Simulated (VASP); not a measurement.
Wanted: the native input for a VASP 6.6.1 run.

| Quantity | Value |
| --- | --- |
| Task | single point |
| Functional | LDA |
| Potentials or basis | VASP PAW LDA potentials, release 64 (Sn_d, O) |
| Cutoff | 600 eV |
| k mesh | 4 × 4 × 6 |
| Occupations | gaussian, width 0.1 eV |
| Spin | no spin polarisation |
| Dipole correction | no |
| Further INCAR settings | ALGO = Normal; EDIFF = 1e-06; NBANDS = 35 |

The structure of SnO2 lies in POSCAR:

```
SnO2
1.0
    4.7648180400      0.0000000000      0.0000000000
    0.0000000000      4.7648180400      0.0000000000
    0.0000000000      0.0000000000      3.2074997700
Sn O
2 4
Direct
    0.5000000000      0.5000000000      0.5000000000
    0.0000000000      0.0000000000      0.0000000000
    0.1940277000      0.8059723000      0.5000000000
    0.8059723000      0.1940277000      0.5000000000
    0.3059723000      0.3059723000      0.0000000000
    0.6940277000      0.6940277000      0.0000000000
```

These files were run (other wordings do the same):

INCAR

```
PREC = Accurate ; ENCUT = 600
EDIFF = 1E-6 ; ISMEAR = 0
SIGMA = 0.1 ; LREAL = F
LASPH = T ; NELM = 120
ALGO = Normal ; ISIF = 2
LWAVE = F ; LCHARG = F
GGA = CA ; NBANDS = 35
GGA_COMPAT = F
```

KPOINTS

```
Automatic mesh
0
Gamma
  4 4 6
```

Potentials or basis: VASP PAW LDA potentials, release 64 (Sn_d, O).

Run with:

```sh
$ cat potpaw_LDA.64/Sn_d/POTCAR potpaw_LDA.64/O/POTCAR > POTCAR
$ mpirun -np 1 vasp_std > vasp.out
```

Results of the run:

| Quantity | Value |
| --- | --- |
| Pressure | -3.9 GPa |
| Largest force | 0.061 eV/Å |
| Band gap on the k mesh | 0.93 eV |

Caveat: the cell stands under tension; spin-orbit coupling is left out, which moves the levels of the heavy elements.

Run time: 50 s on 1 thread of Intel(R) Xeon(R) Processor (Emerald Rapids) (shared host), peak memory 0.2 GiB.
